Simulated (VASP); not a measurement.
A run of VASP 6.6.1 is set up as follows.

File INCAR:

```
SYSTEM = MgO
ALGO = Normal
DIPOL = 0.5 0.5 0.500
EDIFF = 1E-6
ENCUT = 520
GGA = CA
GGA_COMPAT = .False.
IDIPOL = 3
ISIF = 2
ISMEAR = 0
LASPH = .True.
LCHARG = .False.
LDIPOL = .True.
LREAL = .False.
LWAVE = .False.
NBANDS = 11
NELM = 120
NELMDL = -8
PREC = Accurate
SIGMA = 0.02
```

The input KPOINTS:

```
k-points
0
Gamma
  9 9 1
  0 0 0
```

The input POSCAR:

```
MgO
1.0
    3.3330000000      0.0000000000      0.0000000000
   -1.6665000000      2.8864626708      0.0000000000
    0.0000000000      0.0000000000     28.0000000000
Mg O
1 1
Direct
    0.3333333333      0.6666666667      0.5127500000
    0.6666666667      0.3333333333      0.4872500000
```

Potentials or basis: VASP PAW LDA potentials, release 64 (Mg, O).

Command:

```console
$ cat potpaw_LDA.64/Mg/POTCAR potpaw_LDA.64/O/POTCAR > POTCAR
$ mpirun -np 1 vasp_std > vasp.out
```

Q: Estimate the largest force.

A: 3.745 eV/Å.

Q: Predict the band gap on the k mesh.

A: 1.17 eV, direct.

Forces in eV/Å, atoms in the order of the input:
```
Mg   0.000  0.000 -3.745
O    0.000  0.000  3.745
```

Run time: the LDA single point behind this (2 atoms in its input) took 45 s (wall time) on one MPI rank of Intel Xeon 6975P-C (Granite Rapids). The host was shared with other jobs, which can slow a run.
